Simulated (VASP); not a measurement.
## TiSb3: single point with PBE

TiSb3:

```
Ti Sb
1.0
     0.00000    3.63866    3.63866
     3.63866    0.00000    3.63866
     3.63866    3.63866    0.00000
Ti Sb
1 3
Cartesian
  0.0000 0.0000 0.0000
  3.6387 3.6387 3.6387
  1.8193 1.8193 1.8193
  5.4580 5.4580 5.4580
```

```
Program             : VASP 6.6.1
Task                : single point
Functional          : PBE
Potentials or basis : VASP PAW PBE potentials, release 64 (Ti_sv, Sb)
Cutoff              : 500 eV
k mesh              : 12 × 12 × 12
Occupations         : gaussian, width 0.1 eV
Spin                : no spin polarisation
```

```yaml
Pressure: 0.0 GPa
Band_gap_on_the_k_mesh: zero (an odd number of electrons rules out a gap without spin polarisation)
```

Levels at points of the mesh, in eV from the Fermi level:
| k point | band 12 | band 13 | band 14 | band 15 | band 16 | band 17 |
| --- | --- | --- | --- | --- | --- | --- |
| (0.00, 0.00, 0.00) | -2.52 | -2.52 | -0.03 | -0.03 | 0.71 | 0.71 |
| (0.50, 0.00, 0.00) | -2.11 | -0.25 | -0.25 | 0.79 | 1.12 | 1.42 |
| (0.50, 0.50, 0.00) | -0.44 | 0.37 | 0.64 | 1.02 | 1.18 | 2.41 |

Run time: 2.2 min on 1 thread of Intel Xeon 8481C (shared host), peak memory 0.32 GiB.

Caveat: spin-orbit coupling is left out, which moves the levels of the heavy elements; an odd number of electrons without spin polarisation forces a metal; a magnetic or distorted state may lie lower.
